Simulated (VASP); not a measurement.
Set up this calculation in VASP 6.6.1, as the native input.

* Task: relaxation of shape and atoms at fixed volume
* Functional: PBE
* Potentials or basis: VASP PAW PBE potentials, release 64 (Co, Sn_d)
* Cutoff: 600 eV
* k mesh: 9 × 9 × 8
* Occupations: gaussian, width 0.1 eV
* Spin: no spin polarisation
* Dipole correction: no
* Further INCAR settings: ALGO = Fast; EDIFF = 1e-07; IBRION = 2; EDIFFG = -0.01; NSW = 50; ISIF = 4

The structure of CoSn lies in POSCAR:

```
CoSn
1.0
    5.4675858674      0.0000000000      0.0000000000
   -2.7337929337      4.7350682585      0.0000000000
    0.0000000000      0.0000000000      4.3667966664
Co Sn
3 3
Direct
    0.0000000000      0.5000000000      0.0000000000
    0.5000000000      0.5000000000      0.0000000000
    0.5000000000      0.0000000000      0.0000000000
    0.6666666667      0.3333333333      0.5000000000
    0.3333333333      0.6666666667      0.5000000000
    0.0000000000      0.0000000000      0.0000000000
```

One way to write it, as run:

INCAR

```
SYSTEM = CoSn
PREC     = Accurate       ! precision mode
ENCUT    = 600            ! plane-wave cutoff, eV
EDIFF    = 1E-7           ! SCF threshold, eV
ISMEAR   = 0              ! smearing method
SIGMA    = 0.1            ! smearing width, eV
LREAL    = .FALSE.        ! projectors in reciprocal space
LASPH    = .TRUE.         ! aspherical terms in the spheres
NELM     = 60             ! most SCF steps
ALGO     = Fast           ! electronic algorithm
ISIF     = 4              ! what is computed and relaxed
LWAVE    = .FALSE.        ! write WAVECAR
LCHARG   = .FALSE.        ! write CHGCAR
GGA      = PE             ! functional
IBRION   = 2              ! ionic algorithm
NSW      = 50             ! ionic steps
EDIFFG   = -0.01          ! ionic threshold
```

KPOINTS

```
regular mesh
0
G
  9 9 8
  0 0 0
```

Potentials or basis: VASP PAW PBE potentials, release 64 (Co, Sn_d).

Command:

```bash
$ cat potpaw_PBE.64/Co/POTCAR potpaw_PBE.64/Sn_d/POTCAR > POTCAR
$ mpirun -np 1 vasp_std > vasp.out
```

It gave:

```
Pressure after relaxing : -9.7 GPa
Band gap on the k mesh  : zero (an odd number of electrons rules out a gap without spin polarisation)
```

Caveat: spin-orbit coupling is left out, which moves the levels of the heavy elements; the run has no spin polarisation.

Run time: 4.3 min on 1 thread of Intel(R) Xeon(R) 6975P-C (Granite Rapids), on a shared host, peak memory 0.45 GiB.
